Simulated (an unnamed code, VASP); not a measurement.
Given: the input of a run of VASP 6.6.1 on Ir.

The input INCAR:

```
  PREC = Accurate
  ENCUT = 600
  EDIFF = 1E-7
  ISMEAR = -1
  SIGMA = 0.05
  LREAL = F
  LASPH = T
  NELM = 60
  ALGO = Normal
  ISIF = 3
  LWAVE = F
  LCHARG = F
  GGA = PS
  IBRION = 2
  NSW = 80
  EDIFFG = -0.02
```

The input KPOINTS:

```
Automatic mesh
0
Gamma
  12 12 12
```

The input POSCAR:

```
Ir
1.0
    0.0000000000      1.9156000000      1.9156000000
    1.9156000000      0.0000000000      1.9156000000
    1.9156000000      1.9156000000      0.0000000000
Ir
1
Direct
    0.0000000000      0.0000000000      0.0000000000
```

Potentials or basis: VASP PAW PBE potentials, release 64 (Ir).

Run with:

```console
$ cat potpaw_PBE.64/Ir/POTCAR > POTCAR
$ mpirun -np 1 vasp_std > vasp.out
```

Set up the same calculation for the unnamed code. Potentials there: all-electron LAPW, scalar-relativistic.

As run (the cutoff follows the program's own potentials):

Contents of input.yaml:

```yaml
crystal:
  lattice:
    - [0.0, 1.9156, 1.9156]
    - [1.9156, 0.0, 1.9156]
    - [1.9156, 1.9156, 0.0]
  atoms:
    - { symbol: Ir, position: [0.0, 0.0, 0.0] }
kpoints:
  mp_grid: { grid: [12, 12, 12] }
scf:
  occupations: { method: fermi_dirac, width: 0.05 }
hamiltonian:
  xc: pbesol
  pseudopotentials: { kind: all_electron, lapw: { basis_error: 0.001 } }
output:
  forces: true
  stress: true
relax:
  f_tol: 0.02
  max_steps: 60
  cell: {}
```

Potentials or basis: all-electron LAPW, scalar-relativistic.

Launch:

```bash
$ dft run input.yaml --threads 1 --pin off --max-ram 3072MiB --backend cpu --events-out ev --progress --plain --runs-dir out
```

Both were run:

|  | VASP | unnamed code | unnamed code less VASP |
| --- | --- | --- | --- |
| relaxed volume (Å³/atom) | 14.07 | 14.03 | -0.039 |
| relaxed length of the cell vector where the two differ most in proportion (Å) | 2.710 | 2.707 | -0.0025 |

VASP's potentials were made for PBE, not for PBEsol. The unnamed code ran all-electron here, and VASP with PAW potentials.

Spin-orbit coupling is off throughout.

Run times:

- unnamed code: 18 s of wall time on 1 thread of an Arm Neoverse V1, started by `dft run input.yaml --threads 1 --pin off --max-ram 3072MiB --backend cpu --events-out ev --progress --plain --runs-dir out`.

Each time is that of a single run on a host shared with other jobs, which can slow it. The unnamed code's time covers its whole relaxation, of 4 steps. The unnamed code was a development build. These times show the scale of the cost.
